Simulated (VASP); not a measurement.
# ZrB2 (P6/mmm) in VASP: further runs

ZrB2 is run at these levels: r2SCAN; tasks: single point, relaxation of cell and atoms.

Program: VASP 6.6.1. These are calculated values, not measurements. Logs are shortened: lines on timing, memory, paths and dates and some standing lists are left out, and cuts for length are marked.

## Step 1: The cell of the first run

The structure is hexagonal, space group P6/mmm (No. 191). The conventional cell has a = 3.166 Å, b = 3.166 Å, c = 3.555 Å, α = 90.00°, β = 90.00°, γ = 120.00°. Within 3.4 Å of Zr (site symmetry 6/mmm) lie 12 B at 2.55 Å and 6 Zr at 3.17 Å. Within 2.4 Å of B (site symmetry -6m2) lie 3 B at 1.83 Å.

## Step 2: Single point, r2SCAN

The input, POSCAR:

```
ZrB2
1.0
    3.1663023375      0.0000000000      0.0000000000
   -1.5831511687      2.7420982603      0.0000000000
    0.0000000000      0.0000000000      3.5546843500
Zr B
1 2
Direct
    0.0000000000      0.0000000000      0.0000000000
    0.6666666667      0.3333333333      0.5000000000
    0.3333333333      0.6666666667      0.5000000000
```

The input, INCAR.step1:

```
PREC     = Accurate       # precision mode
ENCUT    = 520            # plane-wave cutoff, eV
ISMEAR   = -1             # smearing method
SIGMA    = 0.05           # smearing width, eV
LREAL    = False          # projectors in reciprocal space
LASPH    = True           # aspherical terms in the spheres
NELM     = 60             # most SCF steps
NBANDS   = 16             # bands
GGA      = PE             # functional
ALGO     = Normal         # electronic algorithm
EDIFF    = 1E-4           # SCF threshold, eV
LWAVE    = True           # write WAVECAR
LCHARG   = False          # write CHGCAR
```

The input, INCAR.step2:

```
PREC     = Accurate       # precision mode
ENCUT    = 520            # plane-wave cutoff, eV
EDIFF    = 1E-6           # SCF threshold, eV
ISMEAR   = -1             # smearing method
SIGMA    = 0.05           # smearing width, eV
LREAL    = False          # projectors in reciprocal space
LASPH    = True           # aspherical terms in the spheres
NELM     = 60             # most SCF steps
ALGO     = Normal         # electronic algorithm
ISIF     = 2              # what is computed and relaxed
LWAVE    = False          # write WAVECAR
LCHARG   = False          # write CHGCAR
METAGGA  = R2SCAN         # meta-GGA
LMIXTAU  = True         
NBANDS   = 16             # bands
ISTART   = 1
```

The input, KPOINTS:

```
regular mesh
0
Gamma
  10 10 8
```

Potentials or basis: VASP PAW PBE potentials, release 64 (Zr_sv, B).

Run with:

```
> cat potpaw_PBE.64/Zr_sv/POTCAR potpaw_PBE.64/B/POTCAR > POTCAR
> cp INCAR.step1 INCAR
> mpirun -np 1 vasp_std > vasp.out
> cp INCAR.step2 INCAR
> mpirun -np 1 vasp_std > vasp.out
```

OUTCAR:

```text
PREC = Accurate
   ENCUT = 520
   EDIFF = 1E-6
   ISMEAR = -1
   LREAL = False
   LASPH = True
   NELM = 60
   ISIF = 2
   METAGGA = R2SCAN
   ISTART = 1

 ion  position               nearest neighbor table
   1  0.000  0.000  0.000-   2 2.55   3 2.55   2 2.55   3 2.55   3 2.55   3 2.55   2 2.55   2 2.55
                             2 2.55   2 2.55   3 2.55   3 2.55
   2  0.667  0.333  0.500-   3 1.83   3 1.83   3 1.83   1 2.55   1 2.55   1 2.55   1 2.55   1 2.55
                             1 2.55
   3  0.333  0.667  0.500-   2 1.83   2 1.83   2 1.83   1 2.55   1 2.55   1 2.55   1 2.55   1 2.55
                             1 2.55

  LATTYP: Found a hexagonal cell.
 ALAT       =     3.1663023375
 C/A-ratio  =     1.1226610636

  Lattice vectors:

 A1 = (   3.1663023375,   0.0000000000,   0.0000000000)
 A2 = (  -1.5831511687,   2.7420982603,   0.0000000000)
 A3 = (   0.0000000000,   0.0000000000,   3.5546843500)

Analysis of symmetry for initial positions (statically):
=====================================================================
 Subroutine PRICEL returns:
 Original cell was already a primitive cell.

 Routine SETGRP: Setting up the symmetry group for a
 hexagonal supercell.

 Subroutine GETGRP returns: Found 24 space group operations
 (whereof 24 operations were pure point group operations)
 out of a pool of 24 trial point group operations.

The static configuration has the point symmetry D_6h.

Analysis of symmetry for dynamics (positions and initial velocities):
=====================================================================
 Subroutine PRICEL returns:
 Original cell was already a primitive cell.

 Routine SETGRP: Setting up the symmetry group for a
 hexagonal supercell.

 Subroutine GETGRP returns: Found 24 space group operations
 (whereof 24 operations were pure point group operations)
 out of a pool of 24 trial point group operations.

The dynamic configuration has the point symmetry D_6h.

 Subroutine INISYM returns: Found 24 space group operations
 (whereof 24 operations are pure point group operations),
 and found     1 'primitive' translations

----------------------------------------------------------------------------------------

                                     Primitive cell

  volume of cell :      30.8629

  direct lattice vectors                    reciprocal lattice vectors
     3.166302337  0.000000000  0.000000000     0.315825810  0.182342116  0.000000000
    -1.583151169  2.742098260  0.000000000     0.000000000  0.364684233  0.000000000
     0.000000000  0.000000000  3.554684350     0.000000000  0.000000000  0.281318931

  length of vectors
     3.166302337  3.166302337  3.554684350     0.364684233  0.364684233  0.281318931

  position of ions in fractional coordinates (direct lattice)
     0.000000000  0.000000000  0.000000000
     0.666666667  0.333333333  0.500000000
     0.333333333  0.666666667  0.500000000

  ion indices of the primitive-cell ions
   primitive index   ion index
                 1           1
                 2           2
                 3           3

----------------------------------------------------------------------------------------

 KPOINTS: regular mesh

Automatic generation of k-mesh.
 Grid dimensions read from file:
 generate k-points for:   10   10    8

 Generating k-lattice:

  Cartesian coordinates                     Fractional coordinates (reciprocal lattice)
     0.031582581  0.018234212  0.000000000     0.100000000  0.000000000  0.000000000
     0.000000000  0.036468423  0.000000000     0.000000000  0.100000000  0.000000000
     0.000000000  0.000000000  0.035164866     0.000000000  0.000000000  0.125000000

  Length of vectors
     0.036468423  0.036468423  0.035164866

  Shift w.r.t. Gamma in fractional coordinates (k-lattice)
     0.000000000  0.000000000  0.000000000

 Subroutine IBZKPT returns following result:
 ===========================================

 Found     70 irreducible k-points:

 Following reciprocal coordinates:
            Coordinates               Weight
  0.000000  0.000000  0.000000      1.000000
  0.100000 -0.000000  0.000000      6.000000
  0.200000 -0.000000  0.000000      6.000000
  0.300000  0.000000  0.000000      6.000000
  0.400000  0.000000  0.000000      6.000000
  0.500000  0.000000  0.000000      3.000000
[... 16 lines left out ...]
  0.300000  0.100000  0.125000     24.000000
  0.400000  0.100000  0.125000     24.000000
 [... further k-points ...]
   k-points           NKPTS =     70   k-points in BZ     NKDIM =     70   number of bands    NBANDS=     16
   number of dos      NEDOS =    301   number of ions     NIONS =      3
   total plane-waves  NPLWV =  16128
   dimension x,y,z NGX =    24 NGY =   24 NGZ =   28
   dimension x,y,z NGXF=    48 NGYF=   48 NGZF=   56
   ions per type =               1   2
   NGX,Y,Z   is equivalent  to a cutoff of  12.60, 12.60, 13.10 a.u.
   NGXF,Y,Z  is equivalent  to a cutoff of  25.20, 25.20, 26.19 a.u.
 SYSTEM =  unknown system
   PREC   = accura    normal or accurate (medium, high low for compatibility)
   ISTART =      1    job   : 0-new  1-cont  2-samecut
   ICHARG =      0    charge: 1-file 2-atom 10-const
   ISPIN  =      1    spin polarized calculation?
   LNONCOLLINEAR =      F non collinear calculations
   LSORBIT =      F    spin-orbit coupling
   LASPH  =      T    aspherical Exc in radial PAW
   ENCUT  =  520.0 eV  38.22 Ry    6.18 a.u.   5.89  5.89  6.61*2*pi/ulx,y,z
   NELM   =     60;   NELMIN=  2; NELMDL=  0     # of ELM steps
   EDIFF  = 0.1E-05   stopping-criterion for ELM
   LREAL  =      F    real-space projection
   EDIFFG = 0.1E-04   stopping-criterion for IOM
   NSW    =      0    number of steps for IOM
   IBRION =     -1    ionic relax: 0-MD 1-quasi-New 2-CG
   NFREE  =      0    steps in history (QN), initial steepest desc. (CG)
   ISIF   =      2    stress and relaxation
   ISYM   =      2    0-nonsym 1-usesym 2-fastsym
   POTIM  = 0.5000    time-step for ionic-motion
   TEBEG  =    0.0;   TEEND  =   0.0 temperature during run
   PSTRESS=    0.0 pullay stress
   NELECT =      18.0000    total number of electrons
   NUPDOWN=      -1.0000    fix difference up-down
   EMIN   =  10.00;   EMAX   =-10.00  energy-range for DOS
   EFERMI =   0.00;   METHOD = LEGACY
   ISMEAR =    -1;   SIGMA  =   0.05  broadening in eV -4-tet -1-fermi 0-gaus
   EFERMI_NEDOS =   21; number of points for ismear=-14 and -15
   IALGO  =     38    algorithm
   IMIX   =      4    mixing-type and parameters
     AMIX     =   0.40;   BMIX     =  1.00
     AMIX_MAG =   1.60;   BMIX_MAG =  1.00
  volume/ion in A,a.u.               =      10.29        69.42
  Fermi-wavevector in a.u.,A,eV,Ry     =   1.367792  2.584753 25.454542  1.870856
  Thomas-Fermi vector in A             =   2.493814
   LORBIT       =      0    0 simple, 1 ext, 2 COOP (PROOUT), +10 PAW based schemes
   METAGGA = R2SCAN    functional components
   LHFCALC =     F    Hartree Fock is set to
   AEXX    =    0.0000 exact exchange contribution
   IVDW    =     0    specifies the selected vdW correction
   LEPSILON=     F    determine dielectric tensor
   LRPA    =     F    only Hartree local field effects (RPA)
 non-spin polarized calculation
  energy-cutoff  :      520.00
  volume of cell :       30.86
 maximum number of plane-waves:       846
 NGX is ok and might be reduce to    24

 number of electron      17.9999999 magnetization

 Free energy of the ion-electron system (eV)
  ---------------------------------------------------
  ext. energy  EPLUGINS =         0.00000000
  ---------------------------------------------------
  free energy    TOTEN  =       -40.63515939 eV

  energy without entropy =      -40.63249161  energy(sigma->0) =      -40.63382550

 E-fermi :  10.5286     XC(G=0): -13.3536

 val. band max:       10.5045139046   @ k =   0.2000   0.2000   0.1250
 cond. band min:      10.6599397251   @ k =   0.0000   0.0000   0.2500
 fundamental gap:      0.1554258205
 Fermi energy:        10.5285949390

 k-point     1 :       0.0000    0.0000    0.0000
  band No.  band energies     occupation
      1     -39.8326      2.00000
      2     -17.3249      2.00000
      3     -16.7478      2.00000
      4     -16.7478      2.00000
      5      -3.0258      2.00000
      6       7.8762      2.00000
[... 8 lines left out ...]
     15      15.9880      0.00000
     16      15.9880      0.00000

 k-point     2 :       0.1000   -0.0000    0.0000
  band No.  band energies     occupation
      1     -39.8207      2.00000
      2     -17.3073      2.00000
      3     -16.8494      2.00000
      4     -16.7695      2.00000
      5      -2.8146      2.00000
      6       7.2402      2.00000
[... 8 lines left out ...]
     15      16.6955      0.00000
     16      17.2452      0.00000

 k-point     3 :       0.2000   -0.0000    0.0000
  band No.  band energies     occupation
      1     -39.7894      2.00000
      2     -17.2609      2.00000
      3     -17.1076      2.00000
      4     -16.8258      2.00000
      5      -2.2136      2.00000
      6       5.8515      2.00000
[... 8 lines left out ...]
     15      17.7681      0.00000
     16      18.6193      0.00000

 k-point     4 :       0.3000    0.0000    0.0000
  band No.  band energies     occupation
      1     -39.7504      2.00000
      2     -17.4126      2.00000
      3     -17.2029      2.00000
      4     -16.8944      2.00000
      5      -1.2957      2.00000
      6       4.2764      2.00000
[... 8 lines left out ...]
     15      18.7512      0.00000
     16      21.0213      0.00000
[... 324 lines left out ...]
 k-point    22 :       0.2000    0.1000    0.1250
  band No.  band energies     occupation
      1     -39.7613      2.00000
      2     -17.2887      2.00000
      3     -17.2603      2.00000
      4     -16.8922      2.00000
      5      -1.5007      2.00000
      6       5.0061      2.00000
[... 8 lines left out ...]
     15      18.2213      0.00000
     16      19.6248      0.00000

 k-point    23 :       0.3000    0.1000    0.1250
  band No.  band energies     occupation
      1     -39.7259      2.00000
      2     -17.5279      2.00000
      3     -17.2151      2.00000
      4     -16.9722      2.00000
      5      -0.5264      2.00000
      6       3.4822      2.00000
[... 8 lines left out ...]
     15      18.4287      0.00000
     16      21.4441      0.00000

 k-point    24 :       0.4000    0.1000    0.1250
  band No.  band energies     occupation
      1     -39.7039      2.00000
      2     -17.6777      2.00000
      3     -17.1804      2.00000
      4     -17.0211      2.00000
      5       0.6485      2.00000
      6       2.0187      2.00000
[... 8 lines left out ...]
     15      19.2324      0.00000
     16      21.1416      0.00000

 [... further k-points ...]
[... 5 lines left out ...]
  --------------------------------------------------------------------------------------
  -------------------------------------------------------------------------------------
  Total        0.0116903      0.0116903      0.0183185      0.0000000      0.0000000      0.0000000
  in kB        0.6068771      0.6068771      0.9509641      0.0000000      0.0000000      0.0000000
  external PRESSURE =       0.7215728 kB  Pullay stress =       0.0000000 kB

 VOLUME and BASIS-vectors are now :
 -----------------------------------------------------------------------------
  energy-cutoff  :      520.00
  volume of cell :       30.86
      direct lattice vectors                 reciprocal lattice vectors
     3.166302337  0.000000000  0.000000000     0.315825810  0.182342116  0.000000000
    -1.583151169  2.742098260  0.000000000     0.000000000  0.364684233  0.000000000
     0.000000000  0.000000000  3.554684350     0.000000000  0.000000000  0.281318931

 POSITION                                       TOTAL-FORCE (eV/Angst)
 -----------------------------------------------------------------------------------
      0.00000      0.00000      0.00000        -0.000000     -0.000000      0.000000
      1.58315      0.91403      1.77734         0.000000     -0.000000      0.000000
     -0.00000      1.82807      1.77734        -0.000000      0.000000      0.000000
 -----------------------------------------------------------------------------------
    total drift:                               -0.000000      0.000000      0.000000

  FREE ENERGIE OF THE ION-ELECTRON SYSTEM (eV)
  ---------------------------------------------------
  free  energy   TOTEN  =       -40.6351593896 eV

  energy  without entropy=      -40.6324916064  energy(sigma->0) =      -40.63382550
```

It took 1.9 min on 1 thread of Intel Xeon Platinum 8375C at 2.90GHz (Ice Lake), shared host; peak memory 0.17 GiB.

What came out:

| Item | Value |
| --- | --- |
| Free energy | -40.6352 eV |
| Pressure | 0.1 GPa |
| Band gap on the k mesh | zero (bands 9 and 10 overlap by 0.93 eV) |

Levels at points of the mesh, in eV from the Fermi level:
| k point | band 6 | band 7 | band 8 | band 9 | band 10 | band 11 | band 12 | band 13 |
| --- | --- | --- | --- | --- | --- | --- | --- | --- |
| (0.00, 0.00, 0.00) | -2.65 | -2.65 | -2.62 | -2.60 | 3.67 | 3.67 | 4.43 | 4.43 |
| (0.50, 0.00, 0.00) | -9.16 | -4.10 | -3.20 | -2.70 | 2.33 | 2.50 | 5.24 | 5.29 |
| (0.00, 0.00, 0.50) | -7.34 | -0.94 | -0.94 | 0.50 | 0.50 | 0.92 | 0.92 | 1.93 |
| (0.50, 0.00, 0.50) | -7.49 | -4.77 | -4.30 | -2.20 | 3.95 | 4.30 | 5.60 | 6.45 |

Caveat: the PAW data sets were made with another functional, which shifts forces and pressure a little.

[end of part 1 of 2]

The gap in the log of VASP goes by the Fermi energy; the results here count the filled bands.